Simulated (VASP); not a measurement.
**AlO4: single point with PBE**

AlO4:

```
CELL_PARAMETERS angstrom
0.01412 3.77100 -0.03678
-0.09090 -0.03819 3.75703
7.50855 0.02677 -0.17959
ATOMIC_POSITIONS crystal
Al 0.49249 0.51740 0.24126
Al 0.49247 0.51737 0.74126
O 0.49169 0.51891 0.99099
O 0.49170 0.51893 0.49099
O 0.99231 0.51563 0.24179
O 0.99229 0.51558 0.74179
O 0.49236 0.01795 0.24079
O 0.49234 0.01793 0.74081
O 0.03118 0.93019 0.03516
O 0.03117 0.93011 0.53516
```

```json
{"Program": "VASP 6.6.1", "Task": "single point", "Functional": "PBE", "Potentials or basis": "VASP PAW PBE potentials, release 64 (Al, O)", "Cutoff": "520 eV", "k mesh": "6 × 6 × 4", "Occupations": "gaussian, width 0.2 eV", "Spin": "collinear spin, ferromagnetic start", "Starting moments": "[0.0, 0.0, 0.98, 0.98, 0.98, 0.98, 0.98, 0.98, 2.12, 2.12] μB", "Dipole correction": "no", "Further INCAR settings": "ALGO = Fast; EDIFF = 1e-07; NBANDS = 42"}
```

| Item | Value |
| --- | --- |
| Pressure | -0.2 GPa |
| Largest force | 0.004 eV/Å |
| Band gap on the k mesh | zero (filled and empty bands overlap) |
| Net moment | 10.00 μB per cell |
| Site moments | Al -0.03; O +0.87, +0.88, +1.64 (each value once) μB |
| Valence electrons inside the program's atomic spheres | Al 0.69; O 4.89, 4.88, 4.57 (each value once) |

Forces in eV/Å, atoms in the order of the input:
```
Al  -0.001  0.000 -0.001
Al  -0.001  0.000 -0.001
O    0.004  0.000 -0.001
O    0.004 -0.001 -0.001
O   -0.002  0.000  0.003
O   -0.002  0.001  0.003
O   -0.001  0.000 -0.003
O   -0.001  0.000 -0.003
O    0.000  0.000  0.002
O    0.000  0.000  0.002
```

Stress tensor (GPa, compression positive):
```
-0.21  0.09  0.01
 0.09 -0.25  0.01
 0.01  0.01 -0.26
```

Levels at points of the mesh, in eV from the Fermi level:
Spin up:
```
           k point  band 28  band 29  band 30  band 31  band 32  band 33  band 34  band 35  band 36  band 37
(0.00, 0.00, 0.00)    -1.03    -0.94    -0.78    -0.71    -0.67     7.54    10.16    11.35    12.15    14.03
(0.50, 0.00, 0.00)    -1.27    -1.06    -1.03    -0.95    -0.66    10.13    12.17    12.44    12.70    12.79
(0.00, 0.50, 0.00)    -1.32    -1.05    -0.92    -0.87    -0.60    10.16    12.14    12.48    12.64    12.70
(0.50, 0.50, 0.00)    -0.98    -0.84    -0.74    -0.68    -0.65    11.41    11.67    12.06    12.46    12.74
(0.00, 0.00, 0.50)    -1.39    -0.84    -0.84    -0.81    -0.81     8.64     8.64    12.02    12.02    14.03
(0.50, 0.00, 0.50)    -1.38    -1.08    -1.08    -0.83    -0.83    10.85    10.85    12.46    12.46    13.95
(0.00, 0.50, 0.50)    -1.35    -1.03    -1.03    -0.85    -0.85    10.86    10.86    12.40    12.40    14.03
(0.50, 0.50, 0.50)    -1.10    -0.90    -0.90    -0.68    -0.68    11.89    11.89    12.15    12.15    12.49
```
Spin down:
```csv
k point,band 19,band 20,band 21,band 22,band 23,band 24,band 25,band 26
"(0.00, 0.00, 0.00)",-0.52,-0.36,-0.29,-0.20,0.09,0.26,0.36,0.52
"(0.50, 0.00, 0.00)",-1.30,-0.90,-0.77,-0.48,-0.44,-0.23,0.64,1.07
"(0.00, 0.50, 0.00)",-1.17,-1.12,-0.89,-0.40,-0.28,-0.17,0.31,0.87
"(0.50, 0.50, 0.00)",-1.44,-1.42,-0.78,-0.46,1.08,1.27,1.29,1.44
"(0.00, 0.00, 0.50)",-0.66,-0.66,-0.06,-0.06,0.10,0.10,0.34,0.34
"(0.50, 0.00, 0.50)",-1.00,-1.00,-0.91,-0.91,0.03,0.03,0.68,0.68
"(0.00, 0.50, 0.50)",-1.17,-1.17,-0.85,-0.85,-0.11,-0.11,0.73,0.73
"(0.50, 0.50, 0.50)",-1.43,-1.43,0.44,0.44,0.70,0.70,1.34,1.34
```

Wall time 14 min on 1 thread of Oxide Virtual Turin-like Processor, on a shared host, peak memory 0.5 GiB.
